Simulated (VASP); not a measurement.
A run of VASP 6.6.1 is set up as follows.

Contents of INCAR:

```
  ALGO = Normal
  DIPOL = 0.5 0.5 0.377
  EDIFF = 1E-6
  ENCUT = 400
  GGA = PS
  GGA_COMPAT = False
  IDIPOL = 3
  ISIF = 2
  ISMEAR = 0
  LASPH = True
  LCHARG = True
  LDIPOL = True
  LELF = True
  LREAL = False
  LVACPOTAV = True
  LVHAR = True
  LWAVE = False
  NBANDS = 18
  NELM = 120
  NELMDL = -8
  PREC = Accurate
  SIGMA = 0.04
```

Contents of KPOINTS:

```
k-points
0
Gamma
  12 12 1
```

The input POSCAR:

```
TaS2
1.0
    3.2498250806      0.0000000000      0.0000000000
   -1.6249125403      2.8144310777      0.0000000000
    0.0000000000      0.0000000000     24.9200000000
S Ta
2 1
Direct
    0.6666666667      0.3333333333      0.3134308492
    0.6666666667      0.3333333333      0.4397364698
    0.3333333333      0.6666666667      0.3767765431
```

Potentials or basis: VASP PAW PBE potentials, release 64 (S, Ta_pv).

Command:

```console
$ cat potpaw_PBE.64/S/POTCAR potpaw_PBE.64/Ta_pv/POTCAR > POTCAR
$ mpirun -np 1 vasp_std > vasp.out
```

Predict the largest force.

0.121 eV/Å.

Forces on the atoms (eV/Å):
```
S    0.000  0.000  0.057
S    0.000  0.000  0.063
Ta   0.000  0.000 -0.121
```

Caveat: the PAW data sets were made with another functional, which shifts forces and pressure a little.

Run time: the PBEsol single point behind this (3 atoms in its input) took 83 s on one MPI rank of Intel Xeon Platinum 8488C (Sapphire Rapids). The host was shared with other jobs.
